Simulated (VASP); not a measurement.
NaLa:

```xyz
2
Lattice="3.7000 0.0000 0.0000 -1.8500 3.2043 0.0000 0.0000 0.0000 6.6523" Properties=species:S:1:pos:R:3 pbc="T T T"
La    0.0000    2.1362    3.3261
Na    0.0000    0.0000    0.0000
```

```yaml
Program: VASP 6.6.1
Task: relaxation of cell and atoms
Functional: revPBE
Dispersion: D3(BJ)
Potentials_or_basis: VASP PAW PBE potentials, release 64 (La, Na_pv)
Cutoff: 600 eV
k_mesh: 7 × 7 × 3
Occupations: methfessel-paxton, width 0.2 eV
Spin: non-collinear spin, zero start, spin-orbit coupling
Starting_moments: "[[0.0, 0.0, 0.0], [0.0, 0.0, 0.0]] μB"
```

At the start: pressure -2.7 GPa; volume 39.43 Å³/atom.

**Question.** Where does the relaxation end?

**Answer.** Over 7 steps the energy falls by 61.8 meV/atom and the volume is 33.00 Å³/atom (-16.3 %); space group P-6m2 (No. 187, to 0.1 Å) before and after; moment 0.00 μB per cell.

The path:
```csv
step,energy change (eV),largest force (eV/Å),pressure (GPa),volume (Å³)
1,0.0000,0.0000,-2.67,78.87
2,-0.0971,0.0000,-1.47,71.60
3,-0.1226,0.0000,-0.13,66.59
4,-0.1226,0.0000,0.02,66.27
5,-0.1232,0.0000,0.03,66.16
6,-0.1235,0.0000,0.07,65.93
7,-0.1235,0.0000,0.01,66.00
```

Final structure:
```
La Na
1.0
     3.48102    0.00000    0.00000
    -1.74051    3.01465    0.00000
     0.00000    0.00000    6.28914
La Na
1 1
Direct
  0.33333 0.66667 0.50000
  0.00000 0.00000 0.00000
```

Caveat: the volume moved by over 15 % at a fixed basis, so the end points are rough; the PAW data sets were made with another functional, which shifts forces and pressure a little.

The revPBE+D3(BJ) cell relaxation with spin-orbit coupling behind this (2 atoms in its input) needed 14 min of wall time on one MPI rank of Intel Xeon Platinum 8488C (Sapphire Rapids). Launch command: `mpirun -np 1 vasp_ncl > vasp.out`. The host was shared with other jobs.
